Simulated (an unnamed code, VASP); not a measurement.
# SnO: VASP beside the unnamed code

INCAR

```
SYSTEM = SnO
PREC = Accurate ; ENCUT = 1340
EDIFF = 1E-6 ; ISMEAR = 0
SIGMA = 0.15 ; LREAL = .FALSE.
LASPH = .TRUE. ; NELM = 120
ALGO = Normal ; ISIF = 2
LWAVE = .FALSE. ; LCHARG = .FALSE.
NBANDS = 28 ; GGA_COMPAT = .FALSE.
```

Contents of KPOINTS:

```
Automatic mesh
0
G
  10 10 8
  0 0 0
```

The input POSCAR:

```
SnO
1.0
    3.8222000000      0.0000000000      0.0000000000
    0.0000000000      3.8222000000      0.0000000000
    0.0000000000      0.0000000000      4.5398000000
Sn O
2 2
Direct
    0.0000000000      0.5000000000      0.2455950842
    0.5000000000      0.0000000000      0.7544049158
    0.0000000000      0.0000000000      0.0000000000
    0.5000000000      0.5000000000      0.0000000000
```

Input for the unnamed code:

```yaml
crystal:
  lattice:
    - [3.8222, 0.0, 0.0]
    - [0.0, 3.8222, 0.0]
    - [0.0, 0.0, 4.5398]
  atoms:
    - { symbol: Sn, position: [0.0, 0.5, 0.2455950842] }
    - { symbol: Sn, position: [0.5, 0.0, 0.7544049158] }
    - { symbol: O, position: [0.0, 0.0, 0.0] }
    - { symbol: O, position: [0.5, 0.5, 0.0] }
basis:
  ecutwfc: 520.0
kpoints:
  mp_grid: { grid: [10, 10, 8] }
hamiltonian:
  xc: lda
  pseudopotentials: { kind: paw, paw: { folder: soft_1 } }
scf:
  occupations: { method: gaussian, width: 0.15 }
output:
  forces: true
  stress: true
  eigenvalues: true
```

Alike in both runs: task single point; functional LDA; k mesh 10 × 10 × 8; occupations gaussian, width 0.15 eV; no spin polarisation.

|  | VASP | unnamed code |
| --- | --- | --- |
| version | VASP 6.6.1 | unnamed code |
| potentials or method | VASP PAW LDA potentials, release 64 (Sn_d, O_h) | scalar-relativistic, plane waves, PAW |
| plane-wave cutoff (eV) | 1340 | 520 |
| valence electrons in the cell | 40 | 40 |

The unnamed code gave:

```
gap on the k mesh at the Fermi level (eV)                     : none
pressure (GPa)                                                : -1.1
traceless stress, the component that is largest in VASP (GPa) : 2.17
rms of the force components (eV/Å)                            : 0.039
```

Task: Which values does VASP return?

Result: gap on the k mesh at the Fermi level (eV): none; pressure (GPa): -0.7; traceless stress, the component that is largest in VASP (GPa): 2.14; rms of the force components (eV/Å): 0.089.

The unnamed code warns that its potentials were made for another functional, while VASP's fit it. LDA's correlation is that of Perdew and Zunger in VASP and of Perdew and Wang (1992) in the unnamed code. Atom by atom the forces differ by 0.050 eV/Å (rms over components). A gap of «none» marks a metal or a gap that the smearing closes.

Cost of the runs:

|  | VASP | unnamed code |
| --- | --- | --- |
| wall time | not given | 11 s |
| run on | 1 core | 1 thread |
| processor | Intel Xeon 6975P-C (Granite Rapids) | AMD EPYC 7R43 (Zen 3) |
| launch command | `mpirun -np 1 vasp_std > vasp.out` | `dft run input.yaml --threads 1 --pin off --max-ram 2048MiB --backend cpu --events-out ev --progress --plain --runs-dir out` |

Each time is that of a single run on a shared host, so it is rough. A run may also have computed things that aren't shown. The unnamed code was a development build. These times show the scale of the cost.
